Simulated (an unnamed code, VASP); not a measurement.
Mg2NCl in VASP and in the unnamed code

```
CELL_PARAMETERS angstrom
1.64661 0.95067 5.93796
-1.64661 0.95067 5.93796
0.00000 -1.90134 5.93796
ATOMIC_POSITIONS crystal
Mg 0.22291 0.22291 0.22291
Mg 0.77709 0.77709 0.77709
N 0.50000 0.50000 0.50000
Cl 0.00000 0.00000 0.00000
```

Alike in both runs: task single point; functional PBE; k mesh 10 × 10 × 10; occupations fermi-dirac, width 0.02 eV; no spin polarisation.

|  | VASP | unnamed code |
| --- | --- | --- |
| version | VASP 6.6.1 | unnamed code |
| potentials or method | VASP PAW PBE potentials, release 64 (Mg_sv, N, Cl) | plane waves, PAW |
| plane-wave cutoff (eV) | 840 | 420 |
| valence electrons in the cell | 32 | 32 |

|  | VASP | unnamed code | unnamed code less VASP |
| --- | --- | --- | --- |
| gap on the k mesh at the Fermi level (eV) | 2.44 | 2.44 | -0.004 |
| pressure (GPa) | 2.3 | 2.4 | +0.13 |
| traceless stress, the component that is largest in VASP (GPa) | 0.03 | 0.06 | +0.029 |
| rms of the force components (eV/Å) | 0.045 | 0.036 | -0.0088 |

Atom by atom the forces differ by 0.009 eV/Å (rms over components).

How long it took:

- unnamed code: 4.3 s of wall time on 2 threads of an Arm Neoverse V1, started by `dft run input.yaml --threads 2 --pin off --max-ram 2211MiB --backend cpu --events-out ev --progress --plain --runs-dir out`.

Each run was timed once on a host shared with other jobs, which can slow it. A run may also have computed things that aren't shown. The unnamed code was a development build. These times show the scale of the cost.
